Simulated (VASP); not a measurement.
# K (P6/mmm) in VASP: further runs

The runs below take K through single point, relaxation of cell and atoms, with r2SCAN.

All numbers are computed with VASP 6.6.1; they aren't measurements. Logs are shortened: lines on timing, memory, paths and dates and some standing lists are left out, and cuts for length are marked.

## Step 1: The cell of the first run

It takes space group P6/mmm (No. 191, hexagonal). The conventional cell has a = 7.945 Å, b = 7.945 Å, c = 4.722 Å, α = 90.00°, β = 90.00°, γ = 120.00°.

This isn't the form of K at room conditions, which is bcc.

## Step 2: Single point, r2SCAN (86.06 Å³/atom)

POSCAR reads:

```
K
1.0
    7.9454703262      0.0000000000      0.0000000000
   -3.9727351631      6.8809791475      0.0000000000
    0.0000000000      0.0000000000      4.7224975020
K
3
Direct
    1.0000000000      1.0000000000      1.0000000000
    0.3333333333      0.6666666667      0.5000000000
    0.6666666667      0.3333333333      0.5000000000
```

INCAR.step1 reads:

```
PREC = Accurate ; ENCUT = 550
ISMEAR = -1 ; SIGMA = 0.1
LREAL = False ; LASPH = True
NELM = 120 ; NBANDS = 20
GGA = PE ; ALGO = Normal
EDIFF = 1E-5 ; LWAVE = True
LCHARG = False ; GGA_COMPAT = False
```

INCAR.step2 reads:

```
PREC = Accurate ; ENCUT = 550
EDIFF = 1E-6 ; ISMEAR = -1
SIGMA = 0.1 ; LREAL = False
LASPH = True ; NELM = 120
ALGO = Normal ; ISIF = 2
LWAVE = False ; LCHARG = False
METAGGA = R2SCAN ; LMIXTAU = True
NBANDS = 20 ; ISTART = 1
GGA_COMPAT = False
```

KPOINTS reads:

```
Automatic mesh
0
Gamma
  6 6 8
```

Potentials or basis: VASP PAW PBE potentials, release 64 (K_sv).

On the command line:

```sh
cat potpaw_PBE.64/K_sv/POTCAR > POTCAR
cp INCAR.step1 INCAR
mpirun -np 1 vasp_std > vasp.out
cp INCAR.step2 INCAR
mpirun -np 1 vasp_std > vasp.out
```

OUTCAR:

```text
PREC = Accurate
   ENCUT = 550
   EDIFF = 1E-6
   ISMEAR = -1
   LREAL = False
   LASPH = True
   NELM = 120
   ISIF = 2
   METAGGA = R2SCAN
   ISTART = 1

 ion  position               nearest neighbor table
   1  0.000  0.000  0.000-
   2  0.333  0.667  0.500-
   3  0.667  0.333  0.500-

  LATTYP: Found a hexagonal cell.
 ALAT       =     7.9454703262
 C/A-ratio  =     0.5943634937

  Lattice vectors:

 A1 = (   7.9454703262,   0.0000000000,   0.0000000000)
 A2 = (  -3.9727351631,   6.8809791475,   0.0000000000)
 A3 = (   0.0000000000,   0.0000000000,   4.7224975020)

Analysis of symmetry for initial positions (statically):
=====================================================================
 Subroutine PRICEL returns:
 Original cell was already a primitive cell.

 Routine SETGRP: Setting up the symmetry group for a
 hexagonal supercell.

 Subroutine GETGRP returns: Found 24 space group operations
 (whereof 24 operations were pure point group operations)
 out of a pool of 24 trial point group operations.

The static configuration has the point symmetry D_6h.

Analysis of symmetry for dynamics (positions and initial velocities):
=====================================================================
 Subroutine PRICEL returns:
 Original cell was already a primitive cell.

 Routine SETGRP: Setting up the symmetry group for a
 hexagonal supercell.

 Subroutine GETGRP returns: Found 24 space group operations
 (whereof 24 operations were pure point group operations)
 out of a pool of 24 trial point group operations.

The dynamic configuration has the point symmetry D_6h.

 Subroutine INISYM returns: Found 24 space group operations
 (whereof 24 operations are pure point group operations),
 and found     1 'primitive' translations

----------------------------------------------------------------------------------------

                                     Primitive cell

  volume of cell :     258.1913

  direct lattice vectors                    reciprocal lattice vectors
     7.945470326  0.000000000  0.000000000     0.125857874  0.072664077  0.000000000
    -3.972735163  6.880979147  0.000000000     0.000000000  0.145328154  0.000000000
     0.000000000  0.000000000  4.722497502     0.000000000  0.000000000  0.211752362

  length of vectors
     7.945470326  7.945470326  4.722497502     0.145328154  0.145328154  0.211752362

  position of ions in fractional coordinates (direct lattice)
     0.000000000  0.000000000  0.000000000
     0.333333333  0.666666667  0.500000000
     0.666666667  0.333333333  0.500000000

  ion indices of the primitive-cell ions
   primitive index   ion index
                 1           1
                 2           2
                 3           3

----------------------------------------------------------------------------------------

 KPOINTS: Automatic mesh

Automatic generation of k-mesh.
 Grid dimensions read from file:
 generate k-points for:    6    6    8

 Generating k-lattice:

  Cartesian coordinates                     Fractional coordinates (reciprocal lattice)
     0.020976312  0.012110680  0.000000000     0.166666667  0.000000000  0.000000000
     0.000000000  0.024221359  0.000000000     0.000000000  0.166666667  0.000000000
     0.000000000  0.000000000  0.026469045     0.000000000  0.000000000  0.125000000

  Length of vectors
     0.024221359  0.024221359  0.026469045

  Shift w.r.t. Gamma in fractional coordinates (k-lattice)
     0.000000000  0.000000000  0.000000000

 Subroutine IBZKPT returns following result:
 ===========================================

 Found     35 irreducible k-points:

 Following reciprocal coordinates:
            Coordinates               Weight
  0.000000  0.000000  0.000000      1.000000
  0.166667 -0.000000  0.000000      6.000000
  0.333333 -0.000000  0.000000      6.000000
  0.500000 -0.000000  0.000000      3.000000
  0.166667  0.166667  0.000000      6.000000
  0.333333  0.166667  0.000000     12.000000
[... 16 lines left out ...]
  0.166667 -0.000000  0.375000     12.000000
  0.333333 -0.000000  0.375000     12.000000
 [... further k-points ...]
   k-points           NKPTS =     35   k-points in BZ     NKDIM =     35   number of bands    NBANDS=     20
   number of dos      NEDOS =    301   number of ions     NIONS =      3
   total plane-waves  NPLWV = 147456
   dimension x,y,z NGX =    64 NGY =   64 NGZ =   36
   dimension x,y,z NGXF=   128 NGYF=  128 NGZF=   72
   ions per type =               3
   NGX,Y,Z   is equivalent  to a cutoff of  13.39, 13.39, 12.67 a.u.
   NGXF,Y,Z  is equivalent  to a cutoff of  26.78, 26.78, 25.35 a.u.
 SYSTEM =  unknown system
   PREC   = accura    normal or accurate (medium, high low for compatibility)
   ISTART =      1    job   : 0-new  1-cont  2-samecut
   ICHARG =      0    charge: 1-file 2-atom 10-const
   ISPIN  =      1    spin polarized calculation?
   LNONCOLLINEAR =      F non collinear calculations
   LSORBIT =      F    spin-orbit coupling
   LASPH  =      T    aspherical Exc in radial PAW
   ENCUT  =  550.0 eV  40.42 Ry    6.36 a.u.  15.19 15.19  9.03*2*pi/ulx,y,z
   NELM   =    120;   NELMIN=  2; NELMDL=  0     # of ELM steps
   EDIFF  = 0.1E-05   stopping-criterion for ELM
   LREAL  =      F    real-space projection
   EDIFFG = 0.1E-04   stopping-criterion for IOM
   NSW    =      0    number of steps for IOM
   IBRION =     -1    ionic relax: 0-MD 1-quasi-New 2-CG
   NFREE  =      0    steps in history (QN), initial steepest desc. (CG)
   ISIF   =      2    stress and relaxation
   ISYM   =      2    0-nonsym 1-usesym 2-fastsym
   POTIM  = 0.5000    time-step for ionic-motion
   TEBEG  =    0.0;   TEEND  =   0.0 temperature during run
   PSTRESS=    0.0 pullay stress
   NELECT =      27.0000    total number of electrons
   NUPDOWN=      -1.0000    fix difference up-down
   EMIN   =  10.00;   EMAX   =-10.00  energy-range for DOS
   EFERMI =   0.00;   METHOD = LEGACY
   ISMEAR =    -1;   SIGMA  =   0.10  broadening in eV -4-tet -1-fermi 0-gaus
   EFERMI_NEDOS =   21; number of points for ismear=-14 and -15
   IALGO  =     38    algorithm
   IMIX   =      4    mixing-type and parameters
     AMIX     =   0.40;   BMIX     =  1.00
     AMIX_MAG =   1.60;   BMIX_MAG =  1.00
  volume/ion in A,a.u.               =      86.06       580.79
  Fermi-wavevector in a.u.,A,eV,Ry     =   0.771286  1.457520  8.093866  0.594882
  Thomas-Fermi vector in A             =   1.872672
   LORBIT       =      0    0 simple, 1 ext, 2 COOP (PROOUT), +10 PAW based schemes
   METAGGA = R2SCAN    functional components
   LHFCALC =     F    Hartree Fock is set to
   AEXX    =    0.0000 exact exchange contribution
   IVDW    =     0    specifies the selected vdW correction
   LEPSILON=     F    determine dielectric tensor
   LRPA    =     F    only Hartree local field effects (RPA)
 non-spin polarized calculation
  energy-cutoff  :      550.00
  volume of cell :      258.19
 maximum number of plane-waves:      7608
 NGX is ok and might be reduce to    64

 number of electron      26.9999998 magnetization

 Free energy of the ion-electron system (eV)
  ---------------------------------------------------
  ext. energy  EPLUGINS =         0.00000000
  ---------------------------------------------------
  free energy    TOTEN  =       -18.01682067 eV

  energy without entropy =      -17.93641587  energy(sigma->0) =      -17.97661827

 E-fermi :  -0.3757     XC(G=0):  -5.5240

 val. band max:       -0.3794789867   @ k =   0.1667   0.1667   0.0000
 cond. band min:      -0.2882271384   @ k =   0.1667   0.1667   0.5000
 fundamental gap:      0.0912518483
 Fermi energy:        -0.3757423186

 k-point     1 :       0.0000    0.0000    0.0000
  band No.  band energies     occupation
      1     -34.1914      2.00000
      2     -34.1888      2.00000
      3     -34.1007      2.00000
      4     -16.9047      2.00000
      5     -16.9047      2.00000
      6     -16.8761      2.00000
[... 12 lines left out ...]
     19       1.4348      0.00000
     20       3.6064      0.00000

 k-point     2 :       0.1667   -0.0000    0.0000
  band No.  band energies     occupation
      1     -34.1913      2.00000
      2     -34.1889      2.00000
      3     -34.1007      2.00000
      4     -16.9057      2.00000
      5     -16.9035      2.00000
      6     -16.8770      2.00000
[... 12 lines left out ...]
     19       2.0279      0.00000
     20       3.6417      0.00000

 k-point     3 :       0.3333   -0.0000    0.0000
  band No.  band energies     occupation
      1     -34.1909      2.00000
      2     -34.1893      2.00000
      3     -34.1007      2.00000
      4     -16.9074      2.00000
      5     -16.9001      2.00000
      6     -16.8802      2.00000
[... 12 lines left out ...]
     19       2.8025      0.00000
     20       3.3025      0.00000

 k-point     4 :       0.5000   -0.0000    0.0000
  band No.  band energies     occupation
      1     -34.1906      2.00000
      2     -34.1897      2.00000
      3     -34.1007      2.00000
      4     -16.9082      2.00000
      5     -16.8973      2.00000
      6     -16.8829      2.00000
[... 12 lines left out ...]
     19       2.8860      0.00000
     20       3.0778      0.00000

 k-point     5 :       0.1667    0.1667    0.0000
  band No.  band energies     occupation
      1     -34.1910      2.00000
      2     -34.1892      2.00000
      3     -34.1007      2.00000
      4     -16.9069      2.00000
      5     -16.9011      2.00000
      6     -16.8795      2.00000
[... 12 lines left out ...]
     19       2.5935      0.00000
     20       3.3968      0.00000
[... 353 lines left out ...]
      6     -16.8889      2.00000
[... 12 lines left out ...]
     19       2.4624      0.00000
     20       2.4624      0.00000

 k-point    22 :       0.0000    0.0000    0.3750
  band No.  band energies     occupation
      1     -34.1904      2.00000
      2     -34.1878      2.00000
      3     -34.0996      2.00000
      4     -16.9018      2.00000
      5     -16.9015      2.00000
      6     -16.9015      2.00000
[... 12 lines left out ...]
     19       2.6453      0.00000
     20       2.8834      0.00000

 k-point    23 :       0.1667   -0.0000    0.3750
  band No.  band energies     occupation
      1     -34.1903      2.00000
      2     -34.1879      2.00000
      3     -34.0996      2.00000
      4     -16.9022      2.00000
      5     -16.9015      2.00000
      6     -16.9002      2.00000
[... 12 lines left out ...]
     19       2.4492      0.00000
     20       2.7073      0.00000

 k-point    24 :       0.3333   -0.0000    0.3750
  band No.  band energies     occupation
      1     -34.1899      2.00000
      2     -34.1883      2.00000
      3     -34.0996      2.00000
      4     -16.9034      2.00000
      5     -16.9005      2.00000
      6     -16.8970      2.00000
[... 12 lines left out ...]
     19       2.0073      0.00000
     20       2.7718      0.00000

 [... further k-points ...]

------------------------ aborting loop because EDIFF is reached ----------------------------------------

  FORCE on cell =-STRESS in cart. coord.  units (eV):
  Direction    XX          YY          ZZ          XY          YZ          ZX
  --------------------------------------------------------------------------------------
  -------------------------------------------------------------------------------------
  Total       -0.5130624     -0.5130624     -0.4863865      0.0000000      0.0000000      0.0000000
  in kB       -3.1837517     -3.1837517     -3.0182172      0.0000000      0.0000000      0.0000000
  external PRESSURE =      -3.1285735 kB  Pullay stress =       0.0000000 kB

 VOLUME and BASIS-vectors are now :
 -----------------------------------------------------------------------------
  energy-cutoff  :      550.00
  volume of cell :      258.19
      direct lattice vectors                 reciprocal lattice vectors
     7.945470326  0.000000000  0.000000000     0.125857874  0.072664077  0.000000000
    -3.972735163  6.880979147  0.000000000     0.000000000  0.145328154  0.000000000
     0.000000000  0.000000000  4.722497502     0.000000000  0.000000000  0.211752362

 POSITION                                       TOTAL-FORCE (eV/Angst)
 -----------------------------------------------------------------------------------
      0.00000      0.00000      0.00000         0.000000      0.000000      0.000000
     -0.00000      4.58732      2.36125         0.000000     -0.000000      0.000000
      3.97274      2.29366      2.36125        -0.000000      0.000000     -0.000000
 -----------------------------------------------------------------------------------
    total drift:                                0.000000     -0.000000      0.000000

  FREE ENERGIE OF THE ION-ELECTRON SYSTEM (eV)
  ---------------------------------------------------
  free  energy   TOTEN  =       -18.0168206743 eV

  energy  without entropy=      -17.9364158728  energy(sigma->0) =      -17.97661827
```

Wall time 5.8 min (1 thread of Intel Xeon 6975P-C (Granite Rapids), shared host); peak memory 0.48 GiB.

Results:

* Free energy: -18.0168 eV
* Pressure: -0.3 GPa
* Band gap on the k mesh: zero (an odd number of electrons rules out a gap without spin polarisation)

Levels at points of the mesh, in eV from the Fermi level:
```csv
k point,band 11,band 12,band 13,band 14,band 15,band 16
"(0.00, 0.00, 0.00)",-16.42,-16.41,-2.09,1.11,1.11,1.12
"(0.50, 0.00, 0.00)",-16.42,-16.41,-1.16,-1.16,0.52,0.53
"(0.00, 0.00, 0.50)",-16.42,-16.42,-0.20,-0.16,1.97,1.97
"(0.50, 0.00, 0.50)",-16.42,-16.42,0.57,0.59,0.63,0.64
```

Caveat: the PAW data sets were made with another functional, which shifts forces and pressure a little.

(Part 1 of 2 ends here.)

The gap in the log of VASP goes by the Fermi energy; the results here count the filled bands.